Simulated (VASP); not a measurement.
## LiBr: relaxation of cell and atoms with PBEsol

LiBr:

```
CELL_PARAMETERS angstrom
0.00000 2.75065 2.75065
2.75065 0.00000 2.75065
2.75065 2.75065 0.00000
ATOMIC_POSITIONS crystal
Li 0.00000 0.00000 0.00000
Br 0.50000 0.50000 0.50000
```

```yaml
Program: VASP 6.6.1
Task: relaxation of cell and atoms
Functional: PBEsol
Potentials_or_basis: VASP PAW PBE potentials, release 64 (Li_sv, Br)
Cutoff: 750 eV
k_mesh: 16 × 16 × 16
Occupations: fermi-dirac, width 0.1 eV
Spin: no spin polarisation
Dipole_correction: no
Further_INCAR_settings: ALGO = Normal; EDIFF = 1e-07; IBRION = 2; EDIFFG = -0.002; NSW = 100; ISIF = 3
```

- Relaxed volume: 19.79 Å³/atom
- Relaxed cell: a = 3.825 Å, b = 3.825 Å, c = 3.825 Å, α = 60.00°, β = 60.00°, γ = 60.00°
- Space group after relaxing (to 0.1 Å): Fm-3m (No. 225)
- Energy gained by relaxing: 4.4 meV/atom
- Ionic steps: 4
- Pressure after relaxing: 0.0 GPa
- Band gap on the k mesh: 4.98 eV (least direct gap 4.99 eV)

The path:
```tsv
step	energy change (eV)	largest force (eV/Å)	pressure (GPa)	volume (Å³)
1	0.0000	0.0000	-1.31	41.62
2	-0.0065	0.0000	-0.70	40.60
3	-0.0087	0.0000	-0.03	39.63
4	-0.0088	0.0000	0.00	39.58
```

Final structure:
```xyz
2
Lattice="0.0000 2.7048 2.7048 2.7048 0.0000 2.7048 2.7048 2.7048 0.0000" Properties=species:S:1:pos:R:3 pbc="T T T"
Li    5.4097    5.4097    5.4097
Br    2.7048    2.7048    2.7048
```

Levels at points of the mesh, in eV from the valence-band top:
```csv
k point,band 3,band 4,band 5,band 6,band 7,band 8
"(0.00, 0.00, 0.00)",-0.01,-0.01,-0.01,4.98,10.42,10.42
"(0.50, 0.00, 0.00)",-3.15,-0.30,-0.30,5.48,8.03,8.03
"(0.50, 0.50, 0.00)",-3.18,-1.26,-1.26,6.22,6.85,11.90
```

Wall time 6.9 min on 1 thread of Oxide Virtual Turin-like Processor, on a shared host, peak memory 0.24 GiB.

Caveat: the PAW data sets were made with another functional, which shifts forces and pressure a little. A k mesh can miss the band edges.
